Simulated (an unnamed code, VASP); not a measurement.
## One calculation of Ag, two programs

Contents of INCAR:

```
SYSTEM = Ag
PREC = Accurate
ENCUT = 500
EDIFF = 1E-6
ISMEAR = 0
SIGMA = 0.15
LREAL = .False.
LASPH = .True.
NELM = 120
ALGO = Normal
ISIF = 2
LWAVE = .False.
LCHARG = .False.
GGA = PS
NBANDS = 30
GGA_COMPAT = .False.
```

Contents of KPOINTS:

```
regular mesh
0
Gamma
  20 14 12
  0 0 0
```

POSCAR

```
Ag
1.0
   -2.8670626684      0.0000000000      0.0000000000
    0.0000000000      0.0000000000     -4.6907149289
    0.0000000000     -4.9658982101      0.0000000000
Ag
4
Direct
    0.5000000000      0.8059616186      0.1666666667
    0.0000000000      0.6940383814      0.6666666667
    0.0000000000      0.3059616186      0.3333333333
    0.5000000000      0.1940383814      0.8333333333
```

Input for the unnamed code:

```yaml
crystal:
  lattice:
    - [-2.8670626684, 0.0, 0.0]
    - [0.0, 0.0, -4.6907149289]
    - [0.0, -4.9658982101, 0.0]
  atoms:
    - { symbol: Ag, position: [0.5, 0.8059616186, 0.1666666667] }
    - { symbol: Ag, position: [0.0, 0.6940383814, 0.6666666667] }
    - { symbol: Ag, position: [0.0, 0.3059616186, 0.3333333333] }
    - { symbol: Ag, position: [0.5, 0.1940383814, 0.8333333333] }
basis:
  ecutwfc: 420
kpoints:
  mp_grid: { grid: [20, 14, 12] }
hamiltonian:
  xc: pbesol
scf:
  occupations: { method: gaussian, width: 0.15 }
output:
  forces: true
  stress: true
  eigenvalues: true
```

Change from the starting cell: mode 7 (91.3 1/cm) frozen in, largest displacement +0.263 Å.

Alike in both runs: task single point; functional PBEsol; k mesh 20 × 14 × 12; occupations gaussian, width 0.15 eV; no spin polarisation.

|  | VASP | unnamed code |
| --- | --- | --- |
| version | VASP 6.6.1 | unnamed code |
| potentials or method | VASP PAW PBE potentials, release 64 (Ag) | scalar-relativistic, plane waves, PAW |
| plane-wave cutoff (eV) | 500 | 420 |
| valence electrons in the cell | 44 | 76 |

|  | VASP | unnamed code | unnamed code less VASP |
| --- | --- | --- | --- |
| gap on the k mesh at the Fermi level (eV) | none | none | - |
| pressure (GPa) | 5.5 | 5.7 | +0.26 |
| traceless stress, the component that is largest in VASP (GPa) | -6.33 | -6.41 | -0.080 |
| rms of the force components (eV/Å) | 1.072 | 1.087 | +0.0148 |

VASP's potentials were made for PBE, not for PBEsol. Atom by atom the forces differ by 0.015 eV/Å (rms over components). A gap of «none» marks a metal or a gap that the smearing closes. The functional is the same, so the differences come from potentials, cutoffs and numerics. VASP's potentials hold 44 valence electrons a cell and the unnamed code's 76, so a difference there can come from the potentials and not from the codes.

Cost of the runs:

|  | unnamed code | VASP |
| --- | --- | --- |
| wall time | 37 s | not given |
| run on | 2 threads | 1 core |
| processor | Arm Neoverse V1 | Intel Xeon 6975P-C (Granite Rapids) |
| launch command | `dft run input.yaml --threads 2 --pin off --max-ram 5120MiB --backend cpu --events-out ev --progress --plain --runs-dir out` | `mpirun -np 1 vasp_std > vasp.out` |

Each time is that of a single run on a host shared with other jobs, which can slow it. A time includes anything else that the run computed. The unnamed code was a development build. These times show the scale of the cost.
